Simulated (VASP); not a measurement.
Runs of VASP 6.6.1 on C. The structure is that of space group Fd-3m (No. 227), or close to it. The cells are those of the table. 

```tsv
task	cell	k mesh	gap on the mesh (eV)	pressure (GPa)
relaxation of cell and atoms	relaxed to 8 GPa from a = 2.514 Å, angles 60.0°, 2 atoms	18 × 18 × 18	4.18	8.0
single point	a = 2.521 Å, angles 60.0°, 2 atoms	18 × 18 × 18	4.15	(b)
single point	a = 2.510 Å, angles 60.0°, 2 atoms	18 × 18 × 18	4.18	8.1
single point	a = 2.524 Å, angles 60.0°, 2 atoms	18 × 18 × 18	4.14	(a)
single point	a = 2.518 Å, angles 60.0°, 2 atoms	12 × 12 × 12	4.17	4.0
```

Alike in all rows: level PBE; potentials or basis VASP PAW PBE potentials, release 64 (C); no spin polarisation; cutoff (eV) 600; smearing gaussian 0.02 eV.

Q: Fill in the values left out.

A: (a) 1.0; (b) 2.4.

Caveats: the cell stands under pressure (at least some runs); the cell is relaxed towards a set pressure, so the run minimises the enthalpy, not the energy (at least some runs).

A k mesh can miss the band edges.

Wall time of the runs with 2 atoms in the input: PBE single point (3 runs), 10 to 20 s each on one MPI rank of Intel Xeon 8481C; PBE cell relaxation, 27 s on one MPI rank of Intel Xeon (Emerald Rapids). Each time covers all that its run computed. The hosts were shared, so the times are rough.
